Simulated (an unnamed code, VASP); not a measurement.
## Two plane-wave programs on Ge

```
Ge
1.0
     0.00000    2.97021    2.75805
     2.97021    0.00000    2.75805
     2.97021    2.97021    0.00000
Ge
2
Direct
  0.50000 0.50000 0.50000
  0.75000 0.75000 0.75000
```

Change from the starting cell: strain +0.050 along x and y, -0.025 along z, atoms carried along.

Alike in both runs: task single point; functional r2SCAN; k mesh 10 × 10 × 10; occupations gaussian, width 0.05 eV; no spin polarisation.

|  | VASP | unnamed code |
| --- | --- | --- |
| version | VASP 6.6.1 | unnamed code |
| potentials or method | VASP PAW PBE potentials, release 64 (Ge_d) | scalar-relativistic, plane waves, PAW |
| plane-wave cutoff (eV) | 520 | 500 |
| valence electrons in the cell | 28 | 28 |

|  | VASP | unnamed code | unnamed code less VASP |
| --- | --- | --- | --- |
| gap on the k mesh at the Fermi level (eV) | 0.16 | 0.17 | +0.015 |
| least direct gap on the mesh (eV) | 0.53 | 0.53 | +0.001 |
| pressure (GPa) | -3.8 | -3.8 | -0.05 |
| traceless stress, the component that is largest in VASP (GPa) | 3.35 | 3.36 | +0.012 |

VASP's potentials were made for PBE, not for r2SCAN. The functional is the same, so the differences come from potentials, cutoffs and numerics.

Run times:

- unnamed code: 5 s of wall time on 1 thread of an Intel Xeon 6975P-C (Granite Rapids), started by `dft run input.yaml --threads 1 --pin off --max-ram 2560MiB --backend cpu --events-out ev --progress --plain --runs-dir out`.

Each time is that of a single run on a shared host, so it is rough. A run may also have computed things that aren't shown. The unnamed code was a development build.
